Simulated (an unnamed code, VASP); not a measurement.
**MoH2 in VASP and in the unnamed code**

```xyz
3
Lattice="0.0000 2.4932 2.4932 2.4932 0.0000 2.4932 2.4932 2.4932 0.0000" Properties=species:S:1:pos:R:3 pbc="T T T"
H     3.7398    3.7398    3.7398
H     2.4932    2.4932    2.4932
Mo    0.0000    0.0000    0.0000
```

Change from the starting cell: species swapped into the Cu2Se type (F-43m, No. 216).

Alike in both runs: task relaxation of cell and atoms; functional PBE; k mesh 6 × 6 × 6; occupations gaussian, width 0.1 eV; no spin polarisation.

```csv
,VASP,unnamed code
version,VASP 6.6.1,unnamed code
potentials or method,"VASP PAW PBE potentials, release 64 (H, Mo_sv), cutoff 600 eV","scalar-relativistic, plane waves, PAW"
valence electrons in the cell,16,16
```

The unnamed code gave:

* gap on the k mesh at the Fermi level, each at its own relaxed structure (eV): none
* relaxed volume (Å³/atom): 6.80
* relaxed cell length with the largest relative difference (Å): 3.067

Q: Estimate VASP's values.

A: gap on the k mesh at the Fermi level, each at its own relaxed structure (eV): none; relaxed volume (Å³/atom): 6.83; relaxed cell length with the largest relative difference (Å): 3.071.

A gap of «none» marks a metal or a gap that the smearing closes.

The k mesh is coarse, so the values compare programs but aren't converged. Noted on VASP's run: the volume moved by over 15 %.

Time and hardware:

- unnamed code: 4 s of wall time on 1 thread of an Intel Xeon 6975P-C (Granite Rapids), started by `dft run input.yaml --threads 1 --pin off --max-ram 2560MiB --backend cpu --events-out ev --progress --plain --runs-dir out`.

Each run was timed once on a host shared with other jobs, which can slow it. The unnamed code's time covers its whole relaxation, of 6 steps. The unnamed code was a development build.
